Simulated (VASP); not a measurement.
# Pd (P6/mmm) in VASP: further runs

Runs on Pd. Level: PBE. Tasks: relaxation of shape and atoms at fixed volume, relaxation of cell and atoms.

All numbers are computed with VASP 6.6.1; they aren't measurements. Logs are shortened: lines on timing, memory, paths and dates and some standing lists are left out, and cuts for length are marked.

## 1. The cell of the first run

Symmetry: P6/mmm, No. 191, hexagonal system. The conventional cell has a = 2.460 Å, b = 2.460 Å, c = 2.410 Å, α = 90.00°, β = 90.00°, γ = 120.00°. Within 3.2 Å of Pd (site symmetry 6/mmm) lie 8 Pd at 2.41 to 2.46 Å.

This isn't the form of Pd at room conditions, which is fcc.

## 2. Relaxation of shape and atoms at fixed volume, PBE

Input file INCAR:

```
  PREC = Accurate
  ENCUT = 500
  EDIFF = 1E-7
  ISMEAR = -1
  SIGMA = 0.08
  LREAL = False
  LASPH = True
  NELM = 120
  ALGO = Normal
  ISIF = 4
  LWAVE = False
  LCHARG = False
  GGA = PE
  IBRION = 2
  NSW = 50
  EDIFFG = -0.005
  GGA_COMPAT = False
  NELMIN = 4
```

Input file KPOINTS:

```
regular mesh
0
Gamma
  16 16 15
```

Input file POSCAR:

```
Pd
1.0
    2.4595986171      0.0000000000      0.0000000000
   -1.2297993086      2.1300748855      0.0000000000
    0.0000000000      0.0000000000      2.4100828919
Pd
1
Direct
    0.0000000000      0.0000000000      0.0000000000
```

Potentials or basis: VASP PAW PBE potentials, release 64 (Pd).

Started as:

```
$ cat potpaw_PBE.64/Pd/POTCAR > POTCAR
$ mpirun -np 1 vasp_std > vasp.out
```

OUTCAR:

```text
PREC = Accurate
   ENCUT = 500
   EDIFF = 1E-7
   ISMEAR = -1
   LREAL = False
   LASPH = True
   NELM = 120
   ISIF = 4
   GGA = PE
   IBRION = 2
   NSW = 50
   EDIFFG = -0.005
   NELMIN = 4

 ion  position               nearest neighbor table
   1  0.000  0.000  0.000-

  LATTYP: Found a hexagonal cell.
 ALAT       =     2.4595986171
 C/A-ratio  =     0.9798683717

  Lattice vectors:

 A1 = (   2.4595986171,   0.0000000000,   0.0000000000)
 A2 = (  -1.2297993086,   2.1300748855,   0.0000000000)
 A3 = (   0.0000000000,   0.0000000000,   2.4100828919)

Analysis of symmetry for initial positions (statically):
=====================================================================
 Subroutine PRICEL returns:
 Original cell was already a primitive cell.

 Routine SETGRP: Setting up the symmetry group for a
 hexagonal supercell.

 Subroutine GETGRP returns: Found 24 space group operations
 (whereof 24 operations were pure point group operations)
 out of a pool of 24 trial point group operations.

The static configuration has the point symmetry D_6h.

Analysis of symmetry for dynamics (positions and initial velocities):
=====================================================================
 Subroutine PRICEL returns:
 Original cell was already a primitive cell.

 Routine SETGRP: Setting up the symmetry group for a
 hexagonal supercell.

 Subroutine GETGRP returns: Found 24 space group operations
 (whereof 24 operations were pure point group operations)
 out of a pool of 24 trial point group operations.

The dynamic configuration has the point symmetry D_6h.

 Subroutine INISYM returns: Found 24 space group operations
 (whereof 24 operations are pure point group operations),
 and found     1 'primitive' translations

----------------------------------------------------------------------------------------

                                     Primitive cell

  volume of cell :      12.6267

  direct lattice vectors                    reciprocal lattice vectors
     2.459598617  0.000000000  0.000000000     0.406570403  0.234733531  0.000000000
    -1.229799309  2.130074886  0.000000000     0.000000000  0.469467063  0.000000000
     0.000000000  0.000000000  2.410082892     0.000000000  0.000000000  0.414923488

  length of vectors
     2.459598617  2.459598617  2.410082892     0.469467063  0.469467063  0.414923488

  position of ions in fractional coordinates (direct lattice)
     0.000000000  0.000000000  0.000000000

  ion indices of the primitive-cell ions
   primitive index   ion index
                 1           1

----------------------------------------------------------------------------------------

 KPOINTS: regular mesh

Automatic generation of k-mesh.
 Grid dimensions read from file:
 generate k-points for:   16   16   15

 Generating k-lattice:

  Cartesian coordinates                     Fractional coordinates (reciprocal lattice)
     0.025410650  0.014670846  0.000000000     0.062500000  0.000000000  0.000000000
     0.000000000  0.029341691  0.000000000     0.000000000  0.062500000  0.000000000
     0.000000000  0.000000000  0.027661566     0.000000000  0.000000000  0.066666667

  Length of vectors
     0.029341691  0.029341691  0.027661566

  Shift w.r.t. Gamma in fractional coordinates (k-lattice)
     0.000000000  0.000000000  0.000000000

 Subroutine IBZKPT returns following result:
 ===========================================

 Found    240 irreducible k-points:

 Following reciprocal coordinates:
            Coordinates               Weight
  0.000000  0.000000  0.000000      1.000000
  0.062500 -0.000000  0.000000      6.000000
  0.125000 -0.000000  0.000000      6.000000
  0.187500  0.000000  0.000000      6.000000
  0.250000 -0.000000  0.000000      6.000000
  0.312500 -0.000000  0.000000      6.000000
[... 16 lines left out ...]
  0.187500  0.187500  0.000000      6.000000
  0.250000  0.187500  0.000000     12.000000
 [... further k-points ...]
   k-points           NKPTS =    240   k-points in BZ     NKDIM =    240   number of bands    NBANDS=      9
   number of dos      NEDOS =    301   number of ions     NIONS =      1
   total plane-waves  NPLWV =   5832
   dimension x,y,z NGX =    18 NGY =   18 NGZ =   18
   dimension x,y,z NGXF=    36 NGYF=   36 NGZF=   36
   ions per type =               1
   NGX,Y,Z   is equivalent  to a cutoff of  12.17, 12.17, 12.42 a.u.
   NGXF,Y,Z  is equivalent  to a cutoff of  24.33, 24.33, 24.83 a.u.
 SYSTEM =  unknown system
   PREC   = accura    normal or accurate (medium, high low for compatibility)
   ISTART =      0    job   : 0-new  1-cont  2-samecut
   ICHARG =      2    charge: 1-file 2-atom 10-const
   ISPIN  =      1    spin polarized calculation?
   LNONCOLLINEAR =      F non collinear calculations
   LSORBIT =      F    spin-orbit coupling
   LASPH  =      T    aspherical Exc in radial PAW
   ENCUT  =  500.0 eV  36.75 Ry    6.06 a.u.   4.48  4.48  4.39*2*pi/ulx,y,z
   NELM   =    120;   NELMIN=  4; NELMDL= -5     # of ELM steps
   EDIFF  = 0.1E-06   stopping-criterion for ELM
   LREAL  =      F    real-space projection
   EDIFFG = -.5E-02   stopping-criterion for IOM
   NSW    =     50    number of steps for IOM
   IBRION =      2    ionic relax: 0-MD 1-quasi-New 2-CG
   NFREE  =      1    steps in history (QN), initial steepest desc. (CG)
   ISIF   =      4    stress and relaxation
   ISYM   =      2    0-nonsym 1-usesym 2-fastsym
   POTIM  = 0.5000    time-step for ionic-motion
   TEBEG  =    0.0;   TEEND  =   0.0 temperature during run
   PSTRESS=    0.0 pullay stress
   NELECT =      10.0000    total number of electrons
   NUPDOWN=      -1.0000    fix difference up-down
   EMIN   =  10.00;   EMAX   =-10.00  energy-range for DOS
   EFERMI =   0.00;   METHOD = LEGACY
   ISMEAR =    -1;   SIGMA  =   0.08  broadening in eV -4-tet -1-fermi 0-gaus
   EFERMI_NEDOS =   21; number of points for ismear=-14 and -15
   IALGO  =     38    algorithm
   IMIX   =      4    mixing-type and parameters
     AMIX     =   0.40;   BMIX     =  1.00
     AMIX_MAG =   1.60;   BMIX_MAG =  1.00
  volume/ion in A,a.u.               =      12.63        85.21
  Fermi-wavevector in a.u.,A,eV,Ry     =   1.514646  2.862266 31.213839  2.294152
  Thomas-Fermi vector in A             =   2.624276
   LORBIT       =      0    0 simple, 1 ext, 2 COOP (PROOUT), +10 PAW based schemes
   GGA     = PE    functional components
   LHFCALC =     F    Hartree Fock is set to
   AEXX    =    0.0000 exact exchange contribution
   IVDW    =     0    specifies the selected vdW correction
   LEPSILON=     F    determine dielectric tensor
   LRPA    =     F    only Hartree local field effects (RPA)
 conjugate gradient relaxation of ions
 non-spin polarized calculation
  energy-cutoff  :      500.00
  volume of cell :       12.63
 maximum number of plane-waves:       332
 NGX is ok and might be reduce to    18

--------------------------------------- Ionic step        1  -------------------------------------------

 number of electron      10.0000000 magnetization

 number of electron       9.9999998 magnetization

 Free energy of the ion-electron system (eV)
  ---------------------------------------------------
  ext. energy  EPLUGINS =         0.00000000
  ---------------------------------------------------
  free energy    TOTEN  =        -4.22944577 eV

  energy without entropy =       -4.21228549  energy(sigma->0) =       -4.22086563

------------------------ aborting loop because EDIFF is reached ----------------------------------------

  FORCE on cell =-STRESS in cart. coord.  units (eV):
  Direction    XX          YY          ZZ          XY          YZ          ZX
  --------------------------------------------------------------------------------------
  -------------------------------------------------------------------------------------
  Total        6.6966728      6.6966728      5.7043684     -0.0000000      0.0000000      0.0000000
  in kB      849.7253353    849.7253352    723.8141226     -0.0000000      0.0000000      0.0000000
  external PRESSURE =     807.7549310 kB  Pullay stress =       0.0000000 kB

 VOLUME and BASIS-vectors are now :
 -----------------------------------------------------------------------------
  energy-cutoff  :      500.00
  volume of cell :       12.63
      direct lattice vectors                 reciprocal lattice vectors
     2.459598617  0.000000000  0.000000000     0.406570403  0.234733531  0.000000000
    -1.229799309  2.130074886  0.000000000     0.000000000  0.469467063  0.000000000
     0.000000000  0.000000000  2.410082892     0.000000000  0.000000000  0.414923488
[... 71 lines left out ...]
 POSITION                                       TOTAL-FORCE (eV/Angst)
 -----------------------------------------------------------------------------------
     -0.00000      0.00000      2.38902        -0.000000      0.000000      0.000000
 -----------------------------------------------------------------------------------
    total drift:                                0.000000      0.000000      0.000000

  FREE ENERGIE OF THE ION-ELECTRON SYSTEM (eV)
  ---------------------------------------------------
  free  energy   TOTEN  =        -4.2338701595 eV

  energy  without entropy=       -4.2163919781  energy(sigma->0) =       -4.22513107

--------------------------------------- Ionic step        4  -------------------------------------------

 number of electron       9.9999997 magnetization

 Free energy of the ion-electron system (eV)
  ---------------------------------------------------
  ext. energy  EPLUGINS =         0.00000000
  ---------------------------------------------------
  free energy    TOTEN  =        -4.23387084 eV

  energy without entropy =       -4.21638599  energy(sigma->0) =       -4.22512841

 E-fermi :  12.8732     XC(G=0): -14.0992

 val. band max:       12.8698919109   @ k =   0.1250   0.0625   0.0000
 cond. band min:      12.8742935663   @ k =   0.3750   0.0625   0.3333
 fundamental gap:      0.0044016554
 Fermi energy:        12.8731807216

 k-point     1 :       0.0000    0.0000    0.0000
  band No.  band energies     occupation
      1       4.3691      2.00000
      2       5.9875      2.00000
      3       8.9392      2.00000
      4       8.9392      2.00000
      5      13.0277      0.25314
      6      13.0277      0.25314
      7      30.3203      0.00000
      8      30.6216      0.00000
      9      38.2760      0.00000

 k-point     2 :       0.0625   -0.0000    0.0000
  band No.  band energies     occupation
      1       4.5411      2.00000
      2       6.0484      2.00000
      3       8.8298      2.00000
      4       9.0717      2.00000
      5      12.9001      0.83362
      6      13.0052      0.32210
      7      30.5521      0.00000
      8      30.9248      0.00000
      9      36.9104      0.00000
[... 253 lines left out ...]
 k-point    24 :       0.2500    0.1875    0.0000
  band No.  band energies     occupation
      1       7.1363      2.00000
      2       7.1749      2.00000
      3       8.7367      2.00000
      4      10.9051      2.00000
      5      12.1632      1.99972
      6      14.4210      0.00000
      7      25.1439      0.00000
      8      26.5726      0.00000
      9      35.4600      0.00000

 [... further k-points ...]

------------------------ aborting loop because EDIFF is reached ----------------------------------------

  FORCE on cell =-STRESS in cart. coord.  units (eV):
  Direction    XX          YY          ZZ          XY          YZ          ZX
  --------------------------------------------------------------------------------------
  -------------------------------------------------------------------------------------
  Total        6.3260744      6.3260744      6.3312792     -0.0000000      0.0000000      0.0000000
  in kB      802.7009677    802.7009677    803.3613954     -0.0000000      0.0000000      0.0000000
  external PRESSURE =     802.9211103 kB  Pullay stress =       0.0000000 kB

 VOLUME and BASIS-vectors are now :
 -----------------------------------------------------------------------------
  energy-cutoff  :      500.00
  volume of cell :       12.63
      direct lattice vectors                 reciprocal lattice vectors
     2.470636522 -0.000000000  0.000000000     0.404753994  0.233684827  0.000000000
    -1.235318261  2.139633992  0.000000000     0.000000000  0.467369655  0.000000000
     0.000000000  0.000000000  2.388596249    -0.000000000 -0.000000000  0.418655937

 POSITION                                       TOTAL-FORCE (eV/Angst)
 -----------------------------------------------------------------------------------
      2.47064     -0.00000      0.00000        -0.000000      0.000000      0.000000
 -----------------------------------------------------------------------------------
    total drift:                                0.000000      0.000000      0.000000

  FREE ENERGIE OF THE ION-ELECTRON SYSTEM (eV)
  ---------------------------------------------------
  free  energy   TOTEN  =        -4.2338708366 eV

  energy  without entropy=       -4.2163859920  energy(sigma->0) =       -4.22512841

 reached required accuracy - stopping structural energy minimisation
```

It took 80 s on 1 thread of Intel Xeon 8259CL, shared host; peak memory 0.14 GiB.

Results:

```
Free energy               : -4.2339 eV
Energy gained by relaxing : 4.4 meV/atom
Ionic steps               : 4
Pressure after relaxing   : 80.3 GPa
Band gap on the k mesh    : zero (bands 5 and 6 overlap by 3.28 eV)
```

Step by step:
```
step  energy change (eV)  largest force (eV/Å)  pressure (GPa)  volume (Å³)
   1              0.0000                0.0000           80.78        12.63
   2              0.0263                0.0000           80.53        12.63
   3             -0.0044                0.0000           80.30        12.63
   4             -0.0044                0.0000           80.29        12.63
```

Final structure:
```
CELL_PARAMETERS angstrom
2.47064 0.00000 0.00000
-1.23532 2.13963 0.00000
0.00000 0.00000 2.38860
ATOMIC_POSITIONS crystal
Pd 0.00000 0.00000 0.00000
```

Levels at points of the mesh, in eV from the Fermi level:
```tsv
k point	band 2	band 3	band 4	band 5	band 6	band 7	band 8	band 9
(0.00, 0.00, 0.00)	-6.89	-3.93	-3.93	0.15	0.15	17.45	17.75	25.40
(0.50, 0.00, 0.00)	-5.46	-2.51	-0.41	0.54	0.55	8.62	16.37	20.74
```

## 3. Relaxation of shape and atoms at fixed volume, PBE

This run uses another cell than the first one, of 13.96 Å³/atom.

Input file INCAR:

```
ALGO = Normal
EDIFF = 1E-7
EDIFFG = -0.005
ENCUT = 500
GGA = PE
GGA_COMPAT = False
IBRION = 2
ISIF = 4
ISMEAR = -1
LASPH = True
LCHARG = False
LREAL = False
LWAVE = False
NELM = 120
NELMIN = 4
NSW = 50
PREC = Accurate
SIGMA = 0.08
```

Input file KPOINTS:

```
k-points
0
Gamma
  16 16 15
```

Input file POSCAR:

```
Pd
1.0
    2.5430377365      0.0000000000      0.0000000000
   -1.2715188683      2.2023352826      0.0000000000
    0.0000000000      0.0000000000      2.4918422460
Pd
1
Direct
    0.0000000000      0.0000000000      0.0000000000
```

Potentials or basis: VASP PAW PBE potentials, release 64 (Pd).

Started as:

```
$ cat potpaw_PBE.64/Pd/POTCAR > POTCAR
$ mpirun -np 1 vasp_std > vasp.out
```

OUTCAR:

```text
EDIFF = 1E-7
   EDIFFG = -0.005
   ENCUT = 500
   GGA = PE
   IBRION = 2
   ISIF = 4
   ISMEAR = -1
   LASPH = True
   LREAL = False
   NELM = 120
   NELMIN = 4
   NSW = 50
   PREC = Accurate

 ion  position               nearest neighbor table
   1  0.000  0.000  0.000-

  LATTYP: Found a hexagonal cell.
 ALAT       =     2.5430377365
 C/A-ratio  =     0.9798683717

  Lattice vectors:

 A1 = (   2.5430377365,   0.0000000000,   0.0000000000)
 A2 = (  -1.2715188683,   2.2023352826,   0.0000000000)
 A3 = (   0.0000000000,   0.0000000000,   2.4918422460)

Analysis of symmetry for initial positions (statically):
=====================================================================
 Subroutine PRICEL returns:
 Original cell was already a primitive cell.

 Routine SETGRP: Setting up the symmetry group for a
 hexagonal supercell.

 Subroutine GETGRP returns: Found 24 space group operations
 (whereof 24 operations were pure point group operations)
 out of a pool of 24 trial point group operations.

The static configuration has the point symmetry D_6h.

Analysis of symmetry for dynamics (positions and initial velocities):
=====================================================================
[... 167 lines left out ...]
  external PRESSURE =     392.0142896 kB  Pullay stress =       0.0000000 kB
[... 57 lines left out ...]
--------------------------------------- Ionic step        3  -------------------------------------------

 number of electron      10.0000005 magnetization

 Free energy of the ion-electron system (eV)
  ---------------------------------------------------
  ext. energy  EPLUGINS =         0.00000000
  ---------------------------------------------------
  free energy    TOTEN  =        -4.71386033 eV

  energy without entropy =       -4.69472000  energy(sigma->0) =       -4.70429017

 E-fermi :  10.9502     XC(G=0): -13.4549

 val. band max:       10.9346591795   @ k =   0.3750   0.0625   0.3333
 cond. band min:      10.9502456294   @ k =   0.0000   0.0000   0.0667
 fundamental gap:      0.0155864499
 Fermi energy:        10.9501836769

 k-point     1 :       0.0000    0.0000    0.0000
  band No.  band energies     occupation
      1       3.2721      2.00000
      2       5.0111      2.00000
      3       7.5666      2.00000
      4       7.5666      2.00000
      5      11.0400      0.49119
      6      11.0400      0.49119
      7      27.9112      0.00000
      8      28.5021      0.00000
      9      35.2937      0.00000
[... 265 lines left out ...]
 k-point    24 :       0.2500    0.1875    0.0000
  band No.  band energies     occupation
      1       5.9909      2.00000
      2       6.0196      2.00000
      3       7.3550      2.00000
      4       9.2385      2.00000
      5      10.3100      1.99933
      6      12.3874      0.00000
      7      22.4854      0.00000
      8      23.9746      0.00000
      9      32.8514      0.00000

 [... further k-points ...]

------------------------ aborting loop because EDIFF is reached ----------------------------------------

  FORCE on cell =-STRESS in cart. coord.  units (eV):
  Direction    XX          YY          ZZ          XY          YZ          ZX
  --------------------------------------------------------------------------------------
  -------------------------------------------------------------------------------------
  Total        3.3961977      3.3961977      3.3931861     -0.0000000      0.0000000      0.0000000
  in kB      389.8941844    389.8941844    389.5484434     -0.0000000      0.0000000      0.0000000
  external PRESSURE =     389.7789374 kB  Pullay stress =       0.0000000 kB
[... 16 lines left out ...]
  FREE ENERGIE OF THE ION-ELECTRON SYSTEM (eV)
  ---------------------------------------------------
  free  energy   TOTEN  =        -4.7138603327 eV

  energy  without entropy=       -4.6947199993  energy(sigma->0) =       -4.70429017

 reached required accuracy - stopping structural energy minimisation
```

Run time: 84 s. Hardware: 1 thread of Intel Xeon 8259CL, shared host; peak memory 0.15 GiB.

Results:

```
Free energy               : -4.7139 eV
Energy gained by relaxing : 1.7 meV/atom
Ionic steps               : 3
Pressure after relaxing   : 39.0 GPa
Band gap on the k mesh    : zero (bands 5 and 6 overlap by 2.66 eV)
```

Step by step:
| step | energy change (eV) | largest force (eV/Å) | pressure (GPa) | volume (Å³) |
| --- | --- | --- | --- | --- |
| 1 | 0.0000 | 0.0000 | 39.20 | 13.96 |
| 2 | 0.0033 | 0.0000 | 38.86 | 13.96 |
| 3 | -0.0017 | 0.0000 | 38.98 | 13.96 |

Final structure:
```cif
data_structure
_symmetry_space_group_name_H-M 'P 1'
_symmetry_Int_Tables_number 1
_cell_length_a 2.5510
_cell_length_b 2.5510
_cell_length_c 2.4763
_cell_angle_alpha 90.000
_cell_angle_beta 90.000
_cell_angle_gamma 120.000
_cell_volume 13.96
loop_
_atom_site_label
_atom_site_type_symbol
_atom_site_fract_x
_atom_site_fract_y
_atom_site_fract_z
_atom_site_occupancy
Pd1 Pd 0.00000 0.00000 0.00000 1
```

[end of part 1 of 2]
